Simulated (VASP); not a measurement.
Input of a VASP 6.6.1 run:

Contents of INCAR:

```
  PREC = Accurate
  ENCUT = 520
  EDIFF = 1E-8
  ISMEAR = 0
  SIGMA = 0.05
  LREAL = False
  LASPH = True
  NELM = 200
  ALGO = Normal
  ISIF = 2
  LWAVE = False
  LCHARG = False
  GGA = PS
  LEFG = True
  NBANDS = 19
  GGA_COMPAT = False
  LMAXMIX = 6
```

KPOINTS

```
Automatic mesh
0
Gamma
  12 12 12
```

The input POSCAR:

```
CeO2
1.0
    0.0000000000      2.6990097801      2.6990097801
    2.6990097801      0.0000000000      2.6990097801
    2.6990097801      2.6990097801      0.0000000000
Ce O
1 2
Direct
    0.0000000000      0.0000000000      0.0000000000
    0.2500000000      0.2500000000      0.2500000000
    0.7500000000      0.7500000000      0.7500000000
```

Potentials or basis: VASP PAW PBE potentials, release 64 (Ce, O).

Launch:

```sh
$ cat potpaw_PBE.64/Ce/POTCAR potpaw_PBE.64/O/POTCAR > POTCAR
$ mpirun -np 1 vasp_std > vasp.out
```

Question: Estimate the pressure.

Answer: 0.0 GPa.

Question: Predict the band gap on the k mesh.

Answer: 1.97 eV (least direct gap 2.08 eV).

Caveat: the PAW data sets were made with another functional, which shifts forces and pressure a little; spin-orbit coupling is left out, which moves the levels of the heavy elements. PBEsol gaps usually lie below the measured ones, often by a third to a half.

Run time: the VASP run behind this (3 atoms in its input) took 78 s of wall time on one MPI rank of Intel Xeon 8481C. The host was shared with other jobs, which can slow a run.
